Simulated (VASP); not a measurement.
# SnO (P4/nmm) in VASP: notebook

SnO is run at these levels: LDA; tasks: single point.

Program: VASP 6.6.1. These are calculated values, not measurements. Logs are shortened: lines on timing, memory, paths and dates and some standing lists are left out, and cuts for length are marked.

### Step 1. The cell of the first run

It takes space group P4/nmm (No. 129, tetragonal). Conventional cell: a = 3.736 Å, b = 3.736 Å, c = 4.787 Å, α = 90.00°, β = 90.00°, γ = 90.00°. Within 2.9 Å of Sn (site symmetry 4mm) lie 4 O at 2.18 Å. O (site symmetry -4m2) has 4 Sn at 2.18 Å and 4 O at 2.64 Å within 2.9 Å.

### Step 2. Single point, LDA

File INCAR:

```
  PREC = Accurate
  ENCUT = 520
  EDIFF = 1E-6
  ISMEAR = -1
  SIGMA = 0.05
  LREAL = False
  LASPH = True
  NELM = 100
  ALGO = Normal
  ISIF = 2
  LWAVE = False
  LCHARG = False
  NBANDS = 28
```

File KPOINTS:

```
regular mesh
0
Gamma
  7 7 6
```

File POSCAR:

```
SnO
1.0
    3.7358428604      0.0000000000      0.0000000000
    0.0000000000      3.7358428604      0.0000000000
    0.0000000000      0.0000000000      4.7871523832
Sn O
2 2
Direct
    0.5000000000      0.0000000000      0.7646261400
    0.0000000000      0.5000000000      0.2353738600
    0.0000000000      0.0000000000      0.0000000000
    0.5000000000      0.5000000000      0.0000000000
```

Potentials or basis: VASP PAW LDA potentials, release 64 (Sn_d, O).

Started as:

```console
$ cat potpaw_LDA.64/Sn_d/POTCAR potpaw_LDA.64/O/POTCAR > POTCAR
$ mpirun -np 1 vasp_std > vasp.out
```

OUTCAR:

```text
PREC = Accurate
   ENCUT = 520
   EDIFF = 1E-6
   ISMEAR = -1
   LREAL = False
   LASPH = True
   NELM = 100
   ISIF = 2

 ion  position               nearest neighbor table
   1  0.500  0.000  0.765-   3 2.18   4 2.18   4 2.18   3 2.18   2 3.47   2 3.47   2 3.47   2 3.47
                             2 3.66   2 3.66   2 3.66   2 3.66
   2  0.000  0.500  0.235-   3 2.18   4 2.18   3 2.18   4 2.18   1 3.47   1 3.47   1 3.47   1 3.47
                             1 3.66   1 3.66   1 3.66   1 3.66
   3  0.000  0.000  0.000-   1 2.18   2 2.18   2 2.18   1 2.18
   4  0.500  0.500  0.000-   1 2.18   2 2.18   1 2.18   2 2.18

  LATTYP: Found a simple tetragonal cell.
 ALAT       =     3.7358428604
 C/A-ratio  =     1.2814116016

  Lattice vectors:

 A1 = (   3.7358428604,   0.0000000000,   0.0000000000)
 A2 = (   0.0000000000,   3.7358428604,   0.0000000000)
 A3 = (   0.0000000000,   0.0000000000,   4.7871523832)

Analysis of symmetry for initial positions (statically):
=====================================================================
 Subroutine PRICEL returns:
 Original cell was already a primitive cell.

 Routine SETGRP: Setting up the symmetry group for a
 simple tetragonal supercell.

 Subroutine GETGRP returns: Found 16 space group operations
 (whereof  8 operations were pure point group operations)
 out of a pool of 16 trial point group operations.

The static configuration has the point symmetry D_2d.
 The point group associated with its full space group is D_4h.

Analysis of symmetry for dynamics (positions and initial velocities):
=====================================================================
 Subroutine PRICEL returns:
 Original cell was already a primitive cell.

 Routine SETGRP: Setting up the symmetry group for a
 simple tetragonal supercell.

 Subroutine GETGRP returns: Found 16 space group operations
 (whereof  8 operations were pure point group operations)
 out of a pool of 16 trial point group operations.

The dynamic configuration has the point symmetry D_2d.
 The point group associated with its full space group is D_4h.

 Subroutine INISYM returns: Found 16 space group operations
 (whereof  8 operations are pure point group operations),
 and found     1 'primitive' translations

----------------------------------------------------------------------------------------

                                     Primitive cell

  volume of cell :      66.8120

  direct lattice vectors                    reciprocal lattice vectors
     3.735842860  0.000000000  0.000000000     0.267677212  0.000000000  0.000000000
     0.000000000  3.735842860  0.000000000     0.000000000  0.267677212  0.000000000
     0.000000000  0.000000000  4.787152383     0.000000000  0.000000000  0.208892452

  length of vectors
     3.735842860  3.735842860  4.787152383     0.267677212  0.267677212  0.208892452

  position of ions in fractional coordinates (direct lattice)
     0.500000000  0.000000000  0.764626140
     0.000000000  0.500000000  0.235373860
     0.000000000  0.000000000  0.000000000
     0.500000000  0.500000000  0.000000000

  ion indices of the primitive-cell ions
   primitive index   ion index
                 1           1
                 2           2
                 3           3
                 4           4

----------------------------------------------------------------------------------------

 KPOINTS: regular mesh

Automatic generation of k-mesh.
 Grid dimensions read from file:
 generate k-points for:    7    7    6

 Generating k-lattice:

  Cartesian coordinates                     Fractional coordinates (reciprocal lattice)
     0.038239602  0.000000000  0.000000000     0.142857143  0.000000000  0.000000000
     0.000000000  0.038239602  0.000000000     0.000000000  0.142857143  0.000000000
     0.000000000  0.000000000  0.034815409     0.000000000  0.000000000  0.166666667

  Length of vectors
     0.038239602  0.038239602  0.034815409

  Shift w.r.t. Gamma in fractional coordinates (k-lattice)
     0.000000000  0.000000000  0.000000000

 Subroutine IBZKPT returns following result:
 ===========================================

 Found     40 irreducible k-points:

 Following reciprocal coordinates:
            Coordinates               Weight
  0.000000  0.000000  0.000000      1.000000
  0.142857  0.000000  0.000000      4.000000
  0.285714  0.000000  0.000000      4.000000
  0.428571  0.000000  0.000000      4.000000
  0.142857  0.142857  0.000000      4.000000
  0.285714  0.142857  0.000000      8.000000
[... 16 lines left out ...]
  0.285714  0.000000  0.333333      8.000000
  0.428571  0.000000  0.333333      8.000000
 [... further k-points ...]
   k-points           NKPTS =     40   k-points in BZ     NKDIM =     40   number of bands    NBANDS=     28
   number of dos      NEDOS =    301   number of ions     NIONS =      4
   total plane-waves  NPLWV =  28224
   dimension x,y,z NGX =    28 NGY =   28 NGZ =   36
   dimension x,y,z NGXF=    56 NGYF=   56 NGZF=   72
   ions per type =               2   2
   NGX,Y,Z   is equivalent  to a cutoff of  12.46, 12.46, 12.50 a.u.
   NGXF,Y,Z  is equivalent  to a cutoff of  24.92, 24.92, 25.00 a.u.
 SYSTEM =  unknown system
   PREC   = accura    normal or accurate (medium, high low for compatibility)
   ISTART =      0    job   : 0-new  1-cont  2-samecut
   ICHARG =      2    charge: 1-file 2-atom 10-const
   ISPIN  =      1    spin polarized calculation?
   LNONCOLLINEAR =      F non collinear calculations
   LSORBIT =      F    spin-orbit coupling
   LASPH  =      T    aspherical Exc in radial PAW
   ENCUT  =  520.0 eV  38.22 Ry    6.18 a.u.   6.95  6.95  8.90*2*pi/ulx,y,z
   NELM   =    100;   NELMIN=  2; NELMDL= -5     # of ELM steps
   EDIFF  = 0.1E-05   stopping-criterion for ELM
   LREAL  =      F    real-space projection
   EDIFFG = 0.1E-04   stopping-criterion for IOM
   NSW    =      0    number of steps for IOM
   IBRION =     -1    ionic relax: 0-MD 1-quasi-New 2-CG
   NFREE  =      0    steps in history (QN), initial steepest desc. (CG)
   ISIF   =      2    stress and relaxation
   ISYM   =      2    0-nonsym 1-usesym 2-fastsym
   POTIM  = 0.5000    time-step for ionic-motion
   TEBEG  =    0.0;   TEEND  =   0.0 temperature during run
   PSTRESS=    0.0 pullay stress
   NELECT =      40.0000    total number of electrons
   NUPDOWN=      -1.0000    fix difference up-down
   EMIN   =  10.00;   EMAX   =-10.00  energy-range for DOS
   EFERMI =   0.00;   METHOD = LEGACY
   ISMEAR =    -1;   SIGMA  =   0.05  broadening in eV -4-tet -1-fermi 0-gaus
   EFERMI_NEDOS =   21; number of points for ismear=-14 and -15
   IALGO  =     38    algorithm
   IMIX   =      4    mixing-type and parameters
     AMIX     =   0.40;   BMIX     =  1.00
     AMIX_MAG =   1.60;   BMIX_MAG =  1.00
  volume/ion in A,a.u.               =      16.70       112.72
  Fermi-wavevector in a.u.,A,eV,Ry     =   1.379781  2.607407 25.902694  1.903794
  Thomas-Fermi vector in A             =   2.504718
   LORBIT       =      0    0 simple, 1 ext, 2 COOP (PROOUT), +10 PAW based schemes
   GGA     = CA    functional components
   LHFCALC =     F    Hartree Fock is set to
   AEXX    =    0.0000 exact exchange contribution
   IVDW    =     0    specifies the selected vdW correction
   LEPSILON=     F    determine dielectric tensor
   LRPA    =     F    only Hartree local field effects (RPA)
 non-spin polarized calculation
  energy-cutoff  :      520.00
  volume of cell :       66.81
 maximum number of plane-waves:      1822
 NGX is ok and might be reduce to    28
   NGX = 13   NGY = 13   NGZ = 17

 number of electron      40.0000021 magnetization

 Free energy of the ion-electron system (eV)
  ---------------------------------------------------
  ext. energy  EPLUGINS =         0.00000000
  ---------------------------------------------------
  free energy    TOTEN  =       -25.69079437 eV

  energy without entropy =      -25.68970221  energy(sigma->0) =      -25.69024829

 E-fermi :   7.7101     XC(G=0): -10.8935

 val. band max:        7.5800382970   @ k =   0.0000   0.0000   0.0000
 cond. band min:       7.8135683846   @ k =   0.4286   0.4286   0.0000
 fundamental gap:      0.2335300876
 Fermi energy:         7.7100971168

 k-point     1 :       0.0000    0.0000    0.0000
  band No.  band energies     occupation
      1     -14.5932      2.00000
      2     -14.0414      2.00000
      3     -14.0414      2.00000
      4     -14.0336      2.00000
      5     -13.9694      2.00000
      6     -13.9627      2.00000
[... 20 lines left out ...]
     27      14.4118      0.00000
     28      14.7346      0.00000

 k-point     2 :       0.1429    0.0000    0.0000
  band No.  band energies     occupation
      1     -14.5823      2.00000
      2     -14.0642      2.00000
      3     -14.0355      2.00000
      4     -14.0354      2.00000
      5     -14.0056      2.00000
      6     -13.9664      2.00000
[... 20 lines left out ...]
     27      14.6481      0.00000
     28      16.3493      0.00000

 k-point     3 :       0.2857    0.0000    0.0000
  band No.  band energies     occupation
      1     -14.5520      2.00000
      2     -14.2530      2.00000
      3     -14.0197      2.00000
      4     -14.0187      2.00000
      5     -13.9898      2.00000
      6     -13.9753      2.00000
[... 20 lines left out ...]
     27      15.0533      0.00000
     28      18.6417      0.00000

 k-point     4 :       0.4286    0.0000    0.0000
  band No.  band energies     occupation
      1     -14.4984      2.00000
      2     -14.4037      2.00000
      3     -14.0011      2.00000
      4     -13.9976      2.00000
      5     -13.9865      2.00000
      6     -13.9841      2.00000
[... 20 lines left out ...]
     27      15.6797      0.00000
     28      16.8316      0.00000

 k-point     5 :       0.1429    0.1429    0.0000
  band No.  band energies     occupation
      1     -14.5738      2.00000
      2     -14.1373      2.00000
      3     -14.0428      2.00000
      4     -14.0185      2.00000
      5     -14.0154      2.00000
      6     -13.9640      2.00000
[... 20 lines left out ...]
     27      15.8944      0.00000
     28      16.8284      0.00000

 k-point     6 :       0.2857    0.1429    0.0000
  band No.  band energies     occupation
      1     -14.5506      2.00000
      2     -14.2958      2.00000
      3     -14.0317      2.00000
      4     -13.9987      2.00000
      5     -13.9937      2.00000
      6     -13.9697      2.00000
[... 463 lines left out ...]
      5     -13.9593      2.00000
      6     -13.9505      2.00000
[... 20 lines left out ...]
     27      15.4033      0.00000
     28      15.4457      0.00000

 k-point    22 :       0.1429    0.0000    0.3333
  band No.  band energies     occupation
      1     -14.5715      2.00000
      2     -14.0921      2.00000
      3     -14.0208      2.00000
      4     -14.0205      2.00000
      5     -14.0074      2.00000
      6     -13.9620      2.00000
[... 20 lines left out ...]
     27      15.3210      0.00000
     28      16.5020      0.00000

 k-point    23 :       0.2857    0.0000    0.3333
  band No.  band energies     occupation
      1     -14.5499      2.00000
      2     -14.2784      2.00000
      3     -14.0264      2.00000
      4     -13.9998      2.00000
      5     -13.9947      2.00000
      6     -13.9885      2.00000
[... 20 lines left out ...]
     27      15.8165      0.00000
     28      18.0012      0.00000

 k-point    24 :       0.4286    0.0000    0.3333
  band No.  band energies     occupation
      1     -14.5072      2.00000
      2     -14.4225      2.00000
      3     -14.0256      2.00000
      4     -14.0127      2.00000
      5     -13.9875      2.00000
      6     -13.9818      2.00000
[... 20 lines left out ...]
     27      16.4054      0.00000
     28      17.2577      0.00000

 [... further k-points ...]

------------------------ aborting loop because EDIFF is reached ----------------------------------------

  FORCE on cell =-STRESS in cart. coord.  units (eV):
  Direction    XX          YY          ZZ          XY          YZ          ZX
  --------------------------------------------------------------------------------------
  -------------------------------------------------------------------------------------
  Total        1.5680827      1.5680827      1.0871196      0.0000000      0.0000000      0.0000000
  in kB       37.6032249     37.6032249     26.0695452      0.0000000      0.0000000      0.0000000
  external PRESSURE =      33.7586650 kB  Pullay stress =       0.0000000 kB

 VOLUME and BASIS-vectors are now :
 -----------------------------------------------------------------------------
  energy-cutoff  :      520.00
  volume of cell :       66.81
      direct lattice vectors                 reciprocal lattice vectors
     3.735842860  0.000000000  0.000000000     0.267677212  0.000000000  0.000000000
     0.000000000  3.735842860  0.000000000     0.000000000  0.267677212  0.000000000
     0.000000000  0.000000000  4.787152383     0.000000000  0.000000000  0.208892452

 POSITION                                       TOTAL-FORCE (eV/Angst)
 -----------------------------------------------------------------------------------
      1.86792      0.00000      3.66038         0.000000      0.000000     -0.792389
      0.00000      1.86792      1.12677        -0.000000      0.000000      0.792389
      0.00000      0.00000      0.00000        -0.000000     -0.000000      0.000000
      1.86792      1.86792      0.00000        -0.000000      0.000000      0.000000
 -----------------------------------------------------------------------------------
    total drift:                                0.000000      0.000000      0.000000

  FREE ENERGIE OF THE ION-ELECTRON SYSTEM (eV)
  ---------------------------------------------------
  free  energy   TOTEN  =       -25.6907943690 eV

  energy  without entropy=      -25.6897022056  energy(sigma->0) =      -25.69024829
```

Wall time 94 s (1 thread of Intel Xeon 8259CL, shared host); peak memory 0.19 GiB.

What came out:

| Item | Value |
| --- | --- |
| Free energy | -25.6908 eV |
| Pressure | 3.4 GPa |
| Largest force | 0.792 eV/Å |
| Band gap on the k mesh | 0.23 eV (least direct gap 1.95 eV) |

Forces on the atoms (eV/Å):
```
Sn   0.000  0.000 -0.792
Sn   0.000  0.000  0.792
O    0.000  0.000  0.000
O    0.000  0.000  0.000
```

Levels at points of the mesh, in eV from the valence-band top:
```tsv
k point	band 18	band 19	band 20	band 21	band 22	band 23
(0.00, 0.00, 0.00)	-3.56	-3.56	0.00	2.15	4.07	4.80
(0.00, 0.00, 0.50)	-3.58	-3.01	-2.46	1.44	2.90	2.90
```

Caveat: the cell stands under pressure; semilocal functionals underestimate gaps, and a narrow one can read as zero; spin-orbit coupling is left out, which moves the levels of the heavy elements.

### Step 3. Single point, LDA

This run uses another cell than the first one, of 17.41 Å³/atom.

File INCAR:

```
SYSTEM = SnO
PREC = Accurate
ENCUT = 520
EDIFF = 1E-6
ISMEAR = -1
SIGMA = 0.05
LREAL = .False.
LASPH = .True.
NELM = 80
ALGO = Normal
ISIF = 2
LWAVE = .False.
LCHARG = .True.
LELF = .True.
LVHAR = .True.
NBANDS = 28
```

File KPOINTS:

```
Automatic mesh
0
Gamma
  7 7 6
  0 0 0
```

File POSCAR:

```
SnO
1.0
    3.7880991788      0.0000000000      0.0000000000
    0.0000000000      3.7880991788      0.0000000000
    0.0000000000      0.0000000000      4.8541142359
Sn O
2 2
Direct
    0.5000000000      0.0000000000      0.7646261400
    0.0000000000      0.5000000000      0.2353738600
    0.0000000000      0.0000000000      0.0000000000
    0.5000000000      0.5000000000      0.0000000000
```

Potentials or basis: VASP PAW LDA potentials, release 64 (Sn_d, O).

Started as:

```console
$ cat potpaw_LDA.64/Sn_d/POTCAR potpaw_LDA.64/O/POTCAR > POTCAR
$ mpirun -np 1 vasp_std > vasp.out
```

Wall time 96 s (1 thread of Intel Xeon 8259CL, shared host); peak memory 0.19 GiB.

The run converged. Its results:

| Property | Result |
| --- | --- |
| Free energy | -25.7123 eV |
| Pressure | -1.1 GPa |
| Largest force | 0.154 eV/Å |
| Band gap on the k mesh | 0.38 eV (least direct gap 1.96 eV) |

Forces in eV/Å, atoms in the order of the input:
```
Sn   0.000  0.000 -0.154
Sn   0.000  0.000  0.154
O    0.000  0.000  0.000
O    0.000  0.000  0.000
```

Levels at points of the mesh, in eV from the valence-band top:
```tsv
k point	band 18	band 19	band 20	band 21	band 22	band 23
(0.00, 0.00, 0.00)	-3.25	-3.25	0.00	2.07	4.13	4.79
(0.00, 0.00, 0.50)	-3.27	-3.11	-2.22	1.51	2.99	2.99
```

Caveat: semilocal functionals underestimate gaps, and a narrow one can read as zero; spin-orbit coupling is left out, which moves the levels of the heavy elements. A k mesh can miss the band edges.
